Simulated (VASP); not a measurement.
A run of VASP 6.6.1:

The input POSCAR:

```
POs2Br
1.0
    1.9258160000      3.3356100000      0.0000000000
   -1.9258160000      3.3356100000      0.0000000000
    0.0000000000     -2.2237400000      6.4120660000
Os Br P
2 1 1
Direct
    0.2372800000      0.2372800000      0.7118400000
    0.7627200000      0.7627200000      0.2881600000
    0.0000000000      0.0000000000      0.0000000000
    0.5000000000      0.5000000000      0.5000000000
```

The input INCAR.step1:

```
PREC     = Accurate       # precision mode
ENCUT    = 660            # plane-wave cutoff, eV
ISMEAR   = -1             # smearing method
SIGMA    = 0.1            # smearing width, eV
LREAL    = F              # projectors in reciprocal space
LASPH    = T              # aspherical terms in the spheres
NELM     = 120            # most SCF steps
NBANDS   = 22             # bands
GGA      = PE             # functional
ALGO     = Normal         # electronic algorithm
EDIFF    = 1E-5           # SCF threshold, eV
LWAVE    = T              # write WAVECAR
LCHARG   = F              # write CHGCAR
GGA_COMPAT= F
```

File INCAR.step2:

```
PREC     = Accurate       # precision mode
ENCUT    = 660            # plane-wave cutoff, eV
EDIFF    = 1E-6           # SCF threshold, eV
ISMEAR   = -1             # smearing method
SIGMA    = 0.1            # smearing width, eV
LREAL    = F              # projectors in reciprocal space
LASPH    = T              # aspherical terms in the spheres
NELM     = 120            # most SCF steps
ALGO     = Normal         # electronic algorithm
ISIF     = 2              # what is computed and relaxed
LWAVE    = F              # write WAVECAR
LCHARG   = T              # write CHGCAR
METAGGA  = R2SCAN         # meta-GGA
LMIXTAU  = T            
LELF     = T              # ELF
LVHAR    = T            
NBANDS   = 22             # bands
ISTART   = 1            
GGA_COMPAT= F
```

KPOINTS

```
Automatic mesh
0
Gamma
  10 10 10
```

Potentials or basis: VASP PAW PBE potentials, release 64 (Os, Br, P).

Command:

```console
$ cat potpaw_PBE.64/Os/POTCAR potpaw_PBE.64/Br/POTCAR potpaw_PBE.64/P/POTCAR > POTCAR
$ cp INCAR.step1 INCAR
$ mpirun -np 1 vasp_std > vasp.out
$ cp INCAR.step2 INCAR
$ mpirun -np 1 vasp_std > vasp.out
```

Hardware: 1 thread of Oxide Virtual Turin-like Processor (shared host).

Task: How long does it take, and how much memory?

Result: Run time: 32 min on 1 thread of Oxide Virtual Turin-like Processor (shared host), peak memory 0.44 GiB. Counts: k points 116.
